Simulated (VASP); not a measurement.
# Y (P6_3/mmc) in VASP: notebook

Y is run at these levels: PBEsol; tasks: relaxation of cell and atoms.

Program: VASP 6.6.1. These are calculated values, not measurements. Logs are shortened: lines on timing, memory, paths and dates and some standing lists are left out, and cuts for length are marked.

## (1) The cell of the first run

Symmetry: P6_3/mmc, No. 194, hexagonal system. Conventional cell: a = 3.013 Å, b = 3.013 Å, c = 4.919 Å, α = 90.00°, β = 90.00°, γ = 120.00°. Y (site symmetry -6m2) has 12 Y at 3.01 Å within 4.0 Å.

## (2) Relaxation of cell and atoms, PBEsol, target pressure 60 GPa, at which the enthalpy is minimised

File INCAR:

```
  ALGO = Normal
  EDIFF = 1E-7
  EDIFFG = -0.008
  ENCUT = 500
  GGA = PS
  GGA_COMPAT = False
  IBRION = 2
  ISIF = 3
  ISMEAR = 0
  LASPH = True
  LCHARG = False
  LREAL = False
  LWAVE = False
  NELM = 120
  NELMIN = 4
  NSW = 70
  PREC = Accurate
  PSTRESS = 600.0
  SIGMA = 0.1
```

File KPOINTS:

```
k-points
0
Gamma
  18 18 8
```

File POSCAR:

```
Y
1.0
    3.0134979011      0.0000000000      0.0000000000
   -1.5067489506      2.6097657366      0.0000000000
    0.0000000000      0.0000000000      4.9186391045
Y
2
Direct
    0.3333333333      0.6666666667      0.2500000000
    0.6666666667      0.3333333333      0.7500000000
```

Potentials or basis: VASP PAW PBE potentials, release 64 (Y_sv).

Command:

```bash
> cat potpaw_PBE.64/Y_sv/POTCAR > POTCAR
> mpirun -np 1 vasp_std > vasp.out
```

OUTCAR:

```text
EDIFF = 1E-7
   EDIFFG = -0.008
   ENCUT = 500
   GGA = PS
   IBRION = 2
   ISIF = 3
   ISMEAR = 0
   LASPH = True
   LREAL = False
   NELM = 120
   NELMIN = 4
   NSW = 70
   PREC = Accurate
   PSTRESS = 600.0

 ion  position               nearest neighbor table
   1  0.333  0.667  0.250-   2 3.01   2 3.01   2 3.01   2 3.01   2 3.01   2 3.01   2 4.26   2 4.26
                             2 4.26   2 4.26   2 4.26   2 4.26
   2  0.667  0.333  0.750-   1 3.01   1 3.01   1 3.01   1 3.01   1 3.01   1 3.01   1 4.26   1 4.26
                             1 4.26   1 4.26   1 4.26   1 4.26

  LATTYP: Found a hexagonal cell.
 ALAT       =     3.0134979011
 C/A-ratio  =     1.6322025984

  Lattice vectors:

 A1 = (   3.0134979011,   0.0000000000,   0.0000000000)
 A2 = (  -1.5067489506,   2.6097657366,   0.0000000000)
 A3 = (   0.0000000000,   0.0000000000,   4.9186391045)

Analysis of symmetry for initial positions (statically):
=====================================================================
 Subroutine PRICEL returns:
 Original cell was already a primitive cell.

 Routine SETGRP: Setting up the symmetry group for a
 hexagonal supercell.

 Subroutine GETGRP returns: Found 24 space group operations
 (whereof 12 operations were pure point group operations)
 out of a pool of 24 trial point group operations.

The static configuration has the point symmetry D_3d.
 The point group associated with its full space group is D_6h.

Analysis of symmetry for dynamics (positions and initial velocities):
=====================================================================
 Subroutine PRICEL returns:
 Original cell was already a primitive cell.

 Routine SETGRP: Setting up the symmetry group for a
 hexagonal supercell.

 Subroutine GETGRP returns: Found 24 space group operations
 (whereof 12 operations were pure point group operations)
 out of a pool of 24 trial point group operations.

The dynamic configuration has the point symmetry D_3d.
 The point group associated with its full space group is D_6h.

 Subroutine INISYM returns: Found 24 space group operations
 (whereof 12 operations are pure point group operations),
 and found     1 'primitive' translations

----------------------------------------------------------------------------------------

                                     Primitive cell

  volume of cell :      38.6828
[... 117 lines left out ...]
   IVDW    =     0    specifies the selected vdW correction
   LEPSILON=     F    determine dielectric tensor
   LRPA    =     F    only Hartree local field effects (RPA)
 conjugate gradient relaxation of ions
 non-spin polarized calculation
 Gauss-broadening in eV      SIGMA  =   0.10
  energy-cutoff  :      500.00
  volume of cell :       38.68
 maximum number of plane-waves:      1008
 NGX is ok and might be reduce to    24
   NGX = 11   NGY = 11   NGZ = 17

--------------------------------------- Ionic step        1  -------------------------------------------

 number of electron      21.9999999 magnetization

 Free energy of the ion-electron system (eV)
  ---------------------------------------------------
  ext. energy  EPLUGINS =         0.00000000
  ---------------------------------------------------
  free energy    TOTEN  =       -11.49332764 eV

  energy without entropy =      -11.48218043  energy(sigma->0) =      -11.48775404

------------------------ aborting loop because EDIFF is reached ----------------------------------------

  FORCE on cell =-STRESS in cart. coord.  units (eV):
  Direction    XX          YY          ZZ          XY          YZ          ZX
  --------------------------------------------------------------------------------------
  -------------------------------------------------------------------------------------
  Total        9.5933298      9.5933298      9.8729746     -0.0000000      0.0000000      0.0000000
  in kB      397.3402669    397.3402669    408.9227048     -0.0000000      0.0000000      0.0000000
  external PRESSURE =    -198.7989205 kB  Pullay stress =     600.0000000 kB
[... 97 lines left out ...]
  energy  without entropy=      -10.2233551982  energy(sigma->0) =      -10.22857917

  enthalpy is  TOTEN    =         2.7027689289 eV   P V=       12.9365720722

[... ionic steps 4 to 7 ...]

--------------------------------------- Ionic step        8  -------------------------------------------

 number of electron      22.0000000 magnetization

------------------------ aborting loop because EDIFF is reached ----------------------------------------
[... 71 lines left out ...]
--------------------------------------- Ionic step       10  -------------------------------------------

 number of electron      22.0000000 magnetization

 Free energy of the ion-electron system (eV)
  ---------------------------------------------------
  ext. energy  EPLUGINS =         0.00000000
  ---------------------------------------------------
  free energy    TOTEN  =       -10.11223607 eV

  energy without entropy =      -10.10329300  energy(sigma->0) =      -10.10776454

 E-fermi :   6.8010     XC(G=0): -12.4585

 val. band max:        6.7935807864   @ k =   0.2222   0.2222   0.1250
 cond. band min:       6.8079392414   @ k =   0.3333   0.2778   0.1250
 fundamental gap:      0.0143584550
 Fermi energy:         6.8009603402

 k-point     1 :       0.0000    0.0000    0.0000
  band No.  band energies     occupation
      1     -35.2981      2.00000
      2     -34.5848      2.00000
      3     -16.8797      2.00000
      4     -13.6506      2.00000
      5     -13.6506      2.00000
      6     -13.4297      2.00000
      7     -13.2796      2.00000
      8     -13.2796      2.00000
      9       2.1987      2.00000
     10       3.9483      2.00000
     11       8.4747      0.00000
     12       9.0424      0.00000
     13       9.0424      0.00000
     14      10.0933      0.00000
[... 401 lines left out ...]
      2     -34.2425      2.00000
      3     -16.5672      2.00000
      4     -16.0279      2.00000
      5     -15.2962      2.00000
      6     -14.7148      2.00000
      7     -14.1773      2.00000
      8     -14.0280      2.00000
      9       4.3432      2.00000
     10       4.3691      2.00000
     11       5.4522      2.00000
     12       8.4567      0.00000
     13       9.0928      0.00000
     14       9.1836      0.00000
     15      10.2782      0.00000

 [... further k-points ...]

------------------------ aborting loop because EDIFF is reached ----------------------------------------

  FORCE on cell =-STRESS in cart. coord.  units (eV):
  Direction    XX          YY          ZZ          XY          YZ          ZX
  --------------------------------------------------------------------------------------
  -------------------------------------------------------------------------------------
  Total       12.8042906     12.8042906     12.8043440     -0.0000000     -0.0000000     -0.0000000
  in kB      599.9969917    599.9969917    599.9994930     -0.0000000     -0.0000000     -0.0000000
  external PRESSURE =      -0.0021745 kB  Pullay stress =     600.0000000 kB
[... 21 lines left out ...]
  energy  without entropy=      -10.1032930044  energy(sigma->0) =      -10.10776454

  enthalpy is  TOTEN    =         2.6921187363 eV   P V=       12.8043548109

 reached required accuracy - stopping structural energy minimisation
```

CONTCAR:

```text
Y
   1.00000000000000
     2.8613332785027481   -0.0000000000443152    0.0000000000000000
    -1.4306666393372274    2.4779873078901926    0.0000000000000000
    -0.0000000000000000    0.0000000000000000    4.8222476320063947
  Y
     2
Direct
     0.3333333332999970    0.6666666667000030    0.2500000000000000
     0.6666666667000030    0.3333333332999970    0.7500000000000000

  0.00000000E+00  0.00000000E+00  0.00000000E+00
  0.00000000E+00  0.00000000E+00  0.00000000E+00
```

Wall time 18 min (1 thread of Intel Xeon 8259CL, shared host); peak memory 0.26 GiB.

Results:

* Free energy: -10.1122 eV
* Relaxed volume: 17.10 Å³/atom
* Relaxed cell: a = 2.861 Å, b = 2.861 Å, c = 4.822 Å, α = 90.00°, β = 90.00°, γ = 120.00°
* Space group after relaxing (to 0.1 Å): P6_3/mmc (No. 194)
* Energy change on relaxing (the run minimises the enthalpy): +690.5 meV/atom
* Ionic steps: 10
* Pressure after relaxing: 60.0 GPa
* Band gap on the k mesh: zero (bands 11 and 12 overlap by 2.82 eV)

The path:
```tsv
step	energy change (eV)	largest force (eV/Å)	pressure (GPa)	volume (Å³)
1	0.0000	0.0000	40.12	38.68
2	5.4681	0.0000	125.14	26.74
3	1.2595	0.0000	58.59	34.54
4	1.3476	0.0000	59.89	34.31
5	1.3791	0.0000	60.35	34.22
6	1.3934	0.0000	60.31	34.16
7	1.4058	0.0000	60.37	34.13
8	1.4066	0.0000	60.38	34.12
9	1.3330	0.0000	59.29	34.32
10	1.3811	0.0000	60.00	34.19
```

Final structure:
```
CELL_PARAMETERS angstrom
2.86133 0.00000 0.00000
-1.43067 2.47799 0.00000
0.00000 0.00000 4.82225
ATOMIC_POSITIONS crystal
Y 0.33333 0.66667 0.25000
Y 0.66667 0.33333 0.75000
```

Caveat: the cell is relaxed towards a set pressure, so the run minimises the enthalpy, not the energy; the PAW data sets were made with another functional, which shifts forces and pressure a little.

## (3) Relaxation of cell and atoms, PBEsol, target pressure 15 GPa, at which the enthalpy is minimised

This run uses another cell than the first one, of 24.80 Å³/atom.

File INCAR:

```
SYSTEM = Y
ALGO = Normal ; EDIFF = 1E-7
EDIFFG = -0.008 ; ENCUT = 500
GGA = PS ; GGA_COMPAT = .FALSE.
IBRION = 2 ; ISIF = 3
ISMEAR = 0 ; LASPH = .TRUE.
LCHARG = .FALSE. ; LREAL = .FALSE.
LWAVE = .FALSE. ; NELM = 120
NELMIN = 4 ; NSW = 70
PREC = Accurate ; PSTRESS = 150.0
SIGMA = 0.1
```

File KPOINTS:

```
k-points
0
G
  12 12 8
  0 0 0
```

File POSCAR:

```
Y
1.0
    3.3188857841      0.0000000000      0.0000000000
   -1.6594428920      2.8742394013      0.0000000000
    0.0000000000      0.0000000000      5.1991585910
Y
2
Direct
    0.3333333333      0.6666666667      0.2500000000
    0.6666666667      0.3333333333      0.7500000000
```

Potentials or basis: VASP PAW PBE potentials, release 64 (Y_sv).

Command:

```bash
> cat potpaw_PBE.64/Y_sv/POTCAR > POTCAR
> mpirun -np 1 vasp_std > vasp.out
```

It took 5.8 min on 1 thread of Intel Xeon 8259CL, shared host; peak memory 0.22 GiB.

Results (log left out):

```yaml
Free_energy: -13.0958 eV
Relaxed_volume: 24.28 Å³/atom
Relaxed_cell: a = 3.280 Å, b = 3.280 Å, c = 5.211 Å, α = 90.00°, β = 90.00°, γ = 120.00°
Space_group_after_relaxing_to_0.1_Å: P6_3/mmc (No. 194)
Energy_change_on_relaxing_the_run_minimises_the_enthalpy: +45.1 meV/atom
Ionic_steps: 5
Pressure_after_relaxing: 15.0 GPa
Band_gap_on_the_k_mesh: zero (bands 11 and 12 overlap by 2.45 eV)
```

The path:
```csv
step,energy change (eV),largest force (eV/Å),pressure (GPa),volume (Å³)
1,0.0000,0.0000,13.41,49.60
2,0.1606,0.0000,16.33,47.85
3,0.0917,0.0000,15.09,48.56
4,0.0907,0.0000,15.05,48.56
5,0.0903,0.0000,15.02,48.56
```

Final structure:
```xyz
2
Lattice="3.2803 0.0000 0.0000 -1.6401 2.8408 0.0000 0.0000 0.0000 5.2114" Properties=species:S:1:pos:R:3 pbc="T T T"
Y     0.0000    1.8939    1.3029
Y     1.6401    0.9469    3.9086
```

Levels at points of the mesh, in eV from the Fermi level:
```csv
k point,band 8,band 9,band 10,band 11,band 12,band 13,band 14,band 15
"(0.00, 0.00, 0.00)",-21.33,-5.07,-2.43,1.94,1.94,2.07,2.22,2.79
"(0.50, 0.00, 0.00)",-21.54,-1.95,-1.81,-1.44,0.71,1.61,1.87,2.67
"(0.00, 0.00, 0.50)",-21.49,-3.26,-3.26,1.01,1.01,1.86,1.86,1.86
"(0.50, 0.00, 0.50)",-21.71,-2.25,-2.25,-0.21,-0.21,2.53,2.53,3.48
```

Caveat: the cell is relaxed towards a set pressure, so the run minimises the enthalpy, not the energy; the PAW data sets were made with another functional, which shifts forces and pressure a little.
